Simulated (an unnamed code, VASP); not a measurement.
## As in VASP and in the unnamed code

```
CELL_PARAMETERS angstrom
1.87975 1.08527 3.48577
-1.87975 1.08527 3.48577
0.00000 -2.17055 3.48577
ATOMIC_POSITIONS crystal
As 0.22754 0.22754 0.22754
As 0.77246 0.77246 0.77246
```

Alike in both runs: task electric field gradients; functional PBE; k mesh 10 × 10 × 10; occupations fermi-dirac, width 0.05 eV; no spin polarisation.

|  | VASP | unnamed code |
| --- | --- | --- |
| version | VASP 6.6.1 | unnamed code |
| potentials or method | VASP PAW PBE potentials, release 64 (As_d) | plane-wave PAW, scalar-relativistic |
| plane-wave cutoff (eV) | 400 | 420 |
| valence electrons in the cell | 30 | 30 |

```csv
,VASP,unnamed code,unnamed code less VASP
rms of the force components (eV/Å),0.139,0.132,-0.0074
size of Vzz on the site where it differs most (V/Å²),48.9,51.3,+2.38
```

Atom by atom the forces differ by 0.007 eV/Å (rms over components).

Cost of the runs:

- unnamed code: 6.5 s of wall time on 1 thread of an Arm Neoverse V2, started by `dft run input.yaml --threads 1 --pin off --max-ram 3072MiB --backend cpu --events-out ev --progress --plain --runs-dir out`.

Each time is that of a single run on a shared host, so it is rough. A time includes anything else that the run computed. The unnamed code was a development build.
